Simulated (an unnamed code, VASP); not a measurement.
# Two plane-wave programs on YbRe

POSCAR

```
YbRe
1.0
    3.3498716754      0.0000000000      0.0000000000
    0.0000000000      3.3498716754      0.0000000000
    0.0000000000      0.0000000000      3.3498716754
Yb Re
1 1
Direct
    0.0000000000      0.0000000000      0.0238815118
    0.5000000000      0.5000000000      0.5000000000
```

Contents of INCAR.step1:

```
PREC = Accurate ; ENCUT = 520
ISMEAR = 0 ; SIGMA = 0.05
LREAL = F ; LASPH = T
NELM = 100 ; NBANDS = 22
GGA = PE ; ALGO = Normal
EDIFF = 1E-4 ; LWAVE = T
LCHARG = F
```

INCAR.step2

```
PREC = Accurate ; ENCUT = 520
EDIFF = 1E-6 ; ISMEAR = 0
SIGMA = 0.05 ; LREAL = F
LASPH = T ; NELM = 100
ALGO = Normal ; ISIF = 2
LWAVE = F ; LCHARG = F
METAGGA = R2SCAN ; LMIXTAU = T
NBANDS = 22 ; ISTART = 1
```

The input KPOINTS:

```
regular mesh
0
Gamma
  10 10 10
```

Input for the unnamed code:

```yaml
crystal:
  lattice:
    - [3.3498716754, 0.0, 0.0]
    - [0.0, 3.3498716754, 0.0]
    - [0.0, 0.0, 3.3498716754]
  atoms:
    - { symbol: Yb, position: [0.0, 0.0, 0.0238815118] }
    - { symbol: Re, position: [0.5, 0.5, 0.5] }
basis:
  ecutwfc: 500
  ecutrho_ratio: 4
kpoints:
  mp_grid: { grid: [10, 10, 10] }
hamiltonian:
  xc: r2scan
scf:
  occupations: { method: gaussian, width: 0.05 }
output:
  forces: true
  stress: true
  eigenvalues: true
  write_density: true
  write_potential: true
  elf: true
  volumetric_format: npy
```

Alike in both runs: task single point; functional r2SCAN; k mesh 10 × 10 × 10; occupations gaussian, width 0.05 eV; no spin polarisation.

|  | VASP | unnamed code |
| --- | --- | --- |
| version | VASP 6.6.1 | unnamed code |
| potentials or method | VASP PAW PBE potentials, release 64 (Yb, Re) | scalar-relativistic, plane waves, PAW |
| plane-wave cutoff (eV) | 520 | 500 |
| valence electrons in the cell | 31 | 39 |

```tsv
	VASP	unnamed code	unnamed code less VASP
gap on the k mesh at the Fermi level (eV)	none	none	-
pressure (GPa)	0.2	0.2	+0.02
traceless stress, the component that is largest in VASP (GPa)	-0.43	-0.39	+0.041
rms of the force components (eV/Å)	0.330	0.323	-0.0073
```

VASP's potentials were made for PBE, not for r2SCAN. Atom by atom the forces differ by 0.007 eV/Å (rms over components). A gap of «none» marks a metal or a gap that the smearing closes. The functional is the same, so the differences come from potentials, cutoffs and numerics. VASP's potentials hold 31 valence electrons a cell and the unnamed code's 39, so a difference there can come from the potentials and not from the codes.

Spin-orbit coupling is off throughout.

Run times:

- unnamed code: 23 s of wall time on 2 threads of an Arm Neoverse V2, started by `dft run input.yaml --threads 2 --pin off --max-ram 2662MiB --backend cpu --events-out ev --progress --plain --runs-dir out`.

Each run was timed once on a shared host, so it is rough. A time includes anything else that the run computed. The unnamed code was a development build. These times show the scale of the cost.
